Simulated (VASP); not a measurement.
# Cs (I4/mmm) in VASP: single point with r2SCAN

Aim: the single point of Cs with r2SCAN.

Everything below comes from runs of VASP 6.6.1. Logs are shortened: lines on timing, memory, paths and dates and some standing lists are left out, and cuts for length are marked.

**1. The cell of the first run**

Symmetry: I4/mmm, No. 139, tetragonal system. Conventional cell: a = 4.716 Å, b = 4.716 Å, c = 3.883 Å, α = 90.00°, β = 90.00°, γ = 90.00°. Cs (site symmetry 4/mmm) has 14 Cs at 3.86 to 4.72 Å within 5.1 Å.

**2. Single point, r2SCAN**

The input, POSCAR:

```
Cs
1.0
   -2.3578710000      2.3578710000      1.9413540000
    2.3578710000     -2.3578710000      1.9413540000
    2.3578710000      2.3578710000     -1.9413540000
Cs
1
Direct
    0.0000000000      0.0000000000      0.0000000000
```

The input, INCAR.step1:

```
SYSTEM = Cs
ALGO = Normal
EDIFF = 1E-5
ENCUT = 550
GGA = PE
GGA_COMPAT = .False.
ISMEAR = -1
LASPH = .True.
LCHARG = .False.
LREAL = .False.
LWAVE = .True.
NBANDS = 10
NELM = 120
PREC = Accurate
SIGMA = 0.1
```

The input, INCAR.step2:

```
SYSTEM = Cs
ALGO = Normal
EDIFF = 1E-6
ENCUT = 550
GGA_COMPAT = .False.
ISIF = 2
ISMEAR = -1
ISTART = 1
LASPH = .True.
LCHARG = .True.
LELF = .True.
LMIXTAU = .True.
LREAL = .False.
LVHAR = .True.
LWAVE = .False.
METAGGA = R2SCAN
NBANDS = 10
NELM = 120
PREC = Accurate
SIGMA = 0.1
```

The input, KPOINTS:

```
k-points
0
Gamma
  11 11 11
  0 0 0
```

Potentials or basis: VASP PAW PBE potentials, release 64 (Cs_sv).

On the command line:

```sh
$ cat potpaw_PBE.64/Cs_sv/POTCAR > POTCAR
$ cp INCAR.step1 INCAR
$ mpirun -np 1 vasp_std > vasp.out
$ cp INCAR.step2 INCAR
$ mpirun -np 1 vasp_std > vasp.out
```

OUTCAR:

```text
SYSTEM = Cs
   EDIFF = 1E-6
   ENCUT = 550
   ISIF = 2
   ISMEAR = -1
   ISTART = 1
   LASPH = .True.
   LREAL = .False.
   METAGGA = R2SCAN
   NELM = 120
   PREC = Accurate

 ion  position               nearest neighbor table
   1  0.000  0.000  0.000-

  LATTYP: Found a body centered tetragonal cell.
 ALAT       =     4.7157420000
 C/A-ratio  =     0.8233503869

  Lattice vectors:

 A1 = (  -2.3578710000,   2.3578710000,   1.9413540000)
 A2 = (   2.3578710000,  -2.3578710000,   1.9413540000)
 A3 = (   2.3578710000,   2.3578710000,  -1.9413540000)

Analysis of symmetry for initial positions (statically):
=====================================================================
 Subroutine PRICEL returns:
 Original cell was already a primitive cell.

 Routine SETGRP: Setting up the symmetry group for a
 body centered tetragonal supercell.

 Subroutine GETGRP returns: Found 16 space group operations
 (whereof 16 operations were pure point group operations)
 out of a pool of 16 trial point group operations.

The static configuration has the point symmetry D_4h.

Analysis of symmetry for dynamics (positions and initial velocities):
=====================================================================
 Subroutine PRICEL returns:
 Original cell was already a primitive cell.

 Routine SETGRP: Setting up the symmetry group for a
 body centered tetragonal supercell.

 Subroutine GETGRP returns: Found 16 space group operations
 (whereof 16 operations were pure point group operations)
 out of a pool of 16 trial point group operations.

The dynamic configuration has the point symmetry D_4h.

 Subroutine INISYM returns: Found 16 space group operations
 (whereof 16 operations are pure point group operations),
 and found     1 'primitive' translations

----------------------------------------------------------------------------------------

                                     Primitive cell

  volume of cell :      43.1723

  direct lattice vectors                    reciprocal lattice vectors
    -2.357871000  2.357871000  1.941354000     0.000000000  0.212055706  0.257552203
     2.357871000 -2.357871000  1.941354000     0.212055706  0.000000000  0.257552203
     2.357871000  2.357871000 -1.941354000     0.212055706  0.212055706  0.000000000

  length of vectors
     3.858492796  3.858492796  3.858492796     0.333617685  0.333617685  0.299892056

  position of ions in fractional coordinates (direct lattice)
     0.000000000  0.000000000  0.000000000

  ion indices of the primitive-cell ions
   primitive index   ion index
                 1           1

----------------------------------------------------------------------------------------

 KPOINTS: k-points

Automatic generation of k-mesh.
 Grid dimensions read from file:
 generate k-points for:   11   11   11

 Generating k-lattice:

  Cartesian coordinates                     Fractional coordinates (reciprocal lattice)
     0.000000000  0.019277791  0.023413837     0.090909091  0.000000000 -0.000000000
     0.019277791  0.000000000  0.023413837     0.000000000  0.090909091 -0.000000000
     0.019277791  0.019277791  0.000000000     0.000000000  0.000000000  0.090909091

  Length of vectors
     0.030328880  0.030328880  0.027262914

  Shift w.r.t. Gamma in fractional coordinates (k-lattice)
     0.000000000  0.000000000  0.000000000

 Subroutine IBZKPT returns following result:
 ===========================================

 Found    126 irreducible k-points:

 Following reciprocal coordinates:
            Coordinates               Weight
  0.000000  0.000000  0.000000      1.000000
  0.090909  0.000000  0.000000      8.000000
  0.181818  0.000000  0.000000      8.000000
  0.272727  0.000000  0.000000      8.000000
  0.363636 -0.000000  0.000000      8.000000
  0.454545  0.000000 -0.000000      8.000000
[... 16 lines left out ...]
 -0.272727  0.181818 -0.000000     16.000000
 -0.181818  0.181818  0.000000      4.000000
 [... further k-points ...]
   k-points           NKPTS =    126   k-points in BZ     NKDIM =    126   number of bands    NBANDS=     10
   number of dos      NEDOS =    301   number of ions     NIONS =      1
   total plane-waves  NPLWV =  27000
   dimension x,y,z NGX =    30 NGY =   30 NGZ =   30
   dimension x,y,z NGXF=    60 NGYF=   60 NGZF=   60
   ions per type =               1
   NGX,Y,Z   is equivalent  to a cutoff of  12.93, 12.93, 12.93 a.u.
   NGXF,Y,Z  is equivalent  to a cutoff of  25.85, 25.85, 25.85 a.u.
 SYSTEM =  Cs
   PREC   = accura    normal or accurate (medium, high low for compatibility)
   ISTART =      1    job   : 0-new  1-cont  2-samecut
   ICHARG =      0    charge: 1-file 2-atom 10-const
   ISPIN  =      1    spin polarized calculation?
   LNONCOLLINEAR =      F non collinear calculations
   LSORBIT =      F    spin-orbit coupling
   LASPH  =      T    aspherical Exc in radial PAW
   ENCUT  =  550.0 eV  40.42 Ry    6.36 a.u.   7.38  7.38  7.38*2*pi/ulx,y,z
   NELM   =    120;   NELMIN=  2; NELMDL=  0     # of ELM steps
   EDIFF  = 0.1E-05   stopping-criterion for ELM
   LREAL  =      F    real-space projection
[... 7 lines left out ...]
   TEBEG  =    0.0;   TEEND  =   0.0 temperature during run
   PSTRESS=    0.0 pullay stress
   NELECT =       9.0000    total number of electrons
   NUPDOWN=      -1.0000    fix difference up-down
   EMIN   =  10.00;   EMAX   =-10.00  energy-range for DOS
   EFERMI =   0.00;   METHOD = LEGACY
   ISMEAR =    -1;   SIGMA  =   0.10  broadening in eV -4-tet -1-fermi 0-gaus
   EFERMI_NEDOS =   21; number of points for ismear=-14 and -15
   IALGO  =     38    algorithm
   IMIX   =      4    mixing-type and parameters
     AMIX     =   0.40;   BMIX     =  1.00
     AMIX_MAG =   1.60;   BMIX_MAG =  1.00
  volume/ion in A,a.u.               =      43.17       291.34
  Fermi-wavevector in a.u.,A,eV,Ry     =   0.970705  1.834367 12.820345  0.942269
  Thomas-Fermi vector in A             =   2.100862
   LORBIT       =      0    0 simple, 1 ext, 2 COOP (PROOUT), +10 PAW based schemes
   METAGGA = R2SCAN    functional components
   LHFCALC =     F    Hartree Fock is set to
   AEXX    =    0.0000 exact exchange contribution
   IVDW    =     0    specifies the selected vdW correction
   LEPSILON=     F    determine dielectric tensor
   LRPA    =     F    only Hartree local field effects (RPA)
 non-spin polarized calculation
  energy-cutoff  :      550.00
  volume of cell :       43.17
 maximum number of plane-waves:      1281
 NGX is ok and might be reduce to    30

 number of electron       9.0000000 magnetization

 Free energy of the ion-electron system (eV)
  ---------------------------------------------------
  ext. energy  EPLUGINS =         0.00000000
  ---------------------------------------------------
  free energy    TOTEN  =       -24.11960282 eV

  energy without entropy =      -24.06905188  energy(sigma->0) =      -24.09432735

 E-fermi :   4.6253     XC(G=0):  -9.0253

 val. band max:        4.6106299684   @ k =  -0.3636   0.3636   0.3636
 cond. band min:       4.6331720129   @ k =   0.1818   0.1818   0.0000
 fundamental gap:      0.0225420445
 Fermi energy:         4.6253317904

 k-point     1 :       0.0000    0.0000    0.0000
  band No.  band energies     occupation
      1     -20.6198      2.00000
      2      -5.9253      2.00000
      3      -5.9253      2.00000
      4      -5.7998      2.00000
      5       2.8326      2.00000
      6       6.5861      0.00000
      7       8.1516      0.00000
      8       8.6754      0.00000
      9       8.6754      0.00000
     10      11.1024      0.00000

 k-point     2 :       0.0909    0.0000    0.0000
  band No.  band energies     occupation
      1     -20.5863      2.00000
      2      -6.0832      2.00000
      3      -5.9810      2.00000
      4      -5.8938      2.00000
      5       3.1589      2.00000
      6       6.6642      0.00000
      7       8.0357      0.00000
      8       8.4537      0.00000
      9       8.5349      0.00000
     10      10.5643      0.00000

 k-point     3 :       0.1818    0.0000    0.0000
  band No.  band energies     occupation
      1     -20.4945      2.00000
      2      -6.6184      2.00000
      3      -6.1251      2.00000
      4      -5.9780      2.00000
      5       3.8867      1.99876
      6       6.5017      0.00000
      7       7.3366      0.00000
      8       8.6336      0.00000
      9       9.0348      0.00000
     10      10.0721      0.00000

 k-point     4 :       0.2727    0.0000    0.0000
  band No.  band energies     occupation
      1     -20.3698      2.00000
      2      -7.2515      2.00000
      3      -6.3031      2.00000
      4      -6.0680      2.00000
      5       4.2641      1.94744
      6       5.9830      0.00000
      7       7.3257      0.00000
      8       9.7056      0.00000
      9       9.7108      0.00000
     10      10.1389      0.00000
[... 222 lines left out ...]
 k-point    22 :      -0.3636    0.1818   -0.0000
  band No.  band energies     occupation
      1     -20.3587      2.00000
      2      -7.3159      2.00000
      3      -6.4438      2.00000
      4      -6.0263      2.00000
      5       4.9353      0.08623
      6       6.2415      0.00000
      7       6.9140      0.00000
      8       8.7973      0.00000
      9      10.3567      0.00000
     10      11.3329      0.00000

 k-point    23 :      -0.2727    0.1818   -0.0000
  band No.  band energies     occupation
      1     -20.4615      2.00000
      2      -6.9916      2.00000
      3      -6.1007      2.00000
      4      -5.9283      2.00000
      5       4.3122      1.91632
      6       6.4934      0.00000
      7       7.4837      0.00000
      8       8.1387      0.00000
      9      10.2235      0.00000
     10      10.3947      0.00000

 k-point    24 :      -0.1818    0.1818    0.0000
  band No.  band energies     occupation
      1     -20.5283      2.00000
      2      -6.6652      2.00000
      3      -5.9299      2.00000
      4      -5.8895      2.00000
      5       3.7583      1.99966
      6       6.6685      0.00000
      7       7.7777      0.00000
      8       8.1360      0.00000
      9       9.6054      0.00000
     10      10.2290      0.00000

 [... further k-points ...]

------------------------ aborting loop because EDIFF is reached ----------------------------------------

  FORCE on cell =-STRESS in cart. coord.  units (eV):
  Direction    XX          YY          ZZ          XY          YZ          ZX
  --------------------------------------------------------------------------------------
  -------------------------------------------------------------------------------------
  Total        1.7166659      1.7166659      1.6238259      0.0000000     -0.0000000      0.0000000
  in kB       63.7076443     63.7076443     60.2622349      0.0000000     -0.0000000      0.0000000
  external PRESSURE =      62.5591745 kB  Pullay stress =       0.0000000 kB

 VOLUME and BASIS-vectors are now :
 -----------------------------------------------------------------------------
  energy-cutoff  :      550.00
  volume of cell :       43.17
      direct lattice vectors                 reciprocal lattice vectors
    -2.357871000  2.357871000  1.941354000     0.000000000  0.212055706  0.257552203
     2.357871000 -2.357871000  1.941354000     0.212055706  0.000000000  0.257552203
     2.357871000  2.357871000 -1.941354000     0.212055706  0.212055706  0.000000000

 POSITION                                       TOTAL-FORCE (eV/Angst)
 -----------------------------------------------------------------------------------
      0.00000      0.00000      0.00000        -0.000000      0.000000     -0.000000
 -----------------------------------------------------------------------------------
    total drift:                               -0.000000     -0.000000      0.000000

  FREE ENERGIE OF THE ION-ELECTRON SYSTEM (eV)
  ---------------------------------------------------
  free  energy   TOTEN  =       -24.1196028234 eV

  energy  without entropy=      -24.0690518801  energy(sigma->0) =      -24.09432735
```

It took 1.9 min on 1 thread of Intel Xeon (Emerald Rapids), shared host; peak memory 0.2 GiB.

What came out:

```yaml
Free_energy: -24.1196 eV
Pressure: 6.3 GPa
Band_gap_on_the_k_mesh: zero (an odd number of electrons rules out a gap without spin polarisation)
```

Stress tensor (GPa, compression positive):
```
6.37 0.00 0.00
0.00 6.37 0.00
0.00 0.00 6.03
```

Caveat: the cell stands under pressure; the PAW data sets were made with another functional, which shifts forces and pressure a little; spin-orbit coupling is left out, which moves the levels of the heavy elements.

The gap in the log of VASP goes by the Fermi energy; the results here count the filled bands.